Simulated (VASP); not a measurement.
A run of VASP 6.6.1 is set up as follows.

File INCAR:

```
SYSTEM = TaTi6N8
PREC     = Accurate       ! precision mode
ENCUT    = 520            ! plane-wave cutoff, eV
EDIFF    = 1E-6           ! SCF threshold, eV
ISMEAR   = 1              ! smearing method
SIGMA    = 0.1            ! smearing width, eV
LREAL    = .False.        ! projectors in reciprocal space
LASPH    = .True.         ! aspherical terms in the spheres
NELM     = 120            ! most SCF steps
ALGO     = Normal         ! electronic algorithm
ISIF     = 2              ! what is computed and relaxed
LWAVE    = .False.        ! write WAVECAR
LCHARG   = .False.        ! write CHGCAR
GGA      = PE             ! functional
NBANDS   = 74             ! bands
GGA_COMPAT= .False.
```

File KPOINTS:

```
regular mesh
0
Gamma
  4 4 4
  0 0 0
```

POSCAR

```
TaTi6N8
1.0
    0.0000000000      4.2465873400      4.2465873400
    4.2465873400      0.0000000000      4.2465873400
    4.2465873400      4.2465873400      0.0000000000
Ti N Ta
6 8 1
Direct
    0.0010141835      0.0011647860     -0.0012789266
   -0.0006381869      0.5022349280     -0.0017920509
   -0.0006725676      0.5021816395      0.4997716849
    0.5020335020     -0.0004392905     -0.0017769465
    0.5020030839     -0.0004931637      0.4997612562
    0.5009076422      0.5010516413     -0.0012374633
    0.2524061142      0.2525797784      0.2472590082
    0.2428610114      0.2430667392      0.7567939615
    0.2455577693      0.7559800994      0.2426827088
    0.2455765694      0.7559510484      0.7552963827
    0.7557851040      0.2457619656      0.2426860396
    0.7557584680      0.2457878977      0.7552791021
    0.7582699981      0.7584524518      0.2413902144
    0.7485159757      0.7487191353      0.7511295213
    0.0005383678      0.0007916085      0.4991028928
```

Potentials or basis: VASP PAW PBE potentials, release 64 (Ti_sv, N, Ta_pv).

Launch:

```sh
$ cat potpaw_PBE.64/Ti_sv/POTCAR potpaw_PBE.64/N/POTCAR potpaw_PBE.64/Ta_pv/POTCAR > POTCAR
$ mpirun -np 1 vasp_std > vasp.out
```

Problem. Estimate the largest force.

Solution. 0.033 eV/Å.

Problem. Estimate the band gap on the k mesh.

Solution. Zero (an odd number of electrons rules out a gap without spin polarisation).

Problem. What does it give for the pressure?

Solution. -0.5 GPa.

Stress tensor (GPa, compression positive):
```
-1.22  0.75  0.00
 0.75 -1.22  0.00
 0.00  0.00  0.92
```

Caveat: spin-orbit coupling is left out, which moves the levels of the heavy elements; an odd number of electrons without spin polarisation forces a metal; a magnetic or distorted state may lie lower.

Timing: the PBE single point behind this (15 atoms in its input) took 18 min of wall time on one MPI rank of virtual AMD Turin. The host was shared with other jobs, which can slow a run.
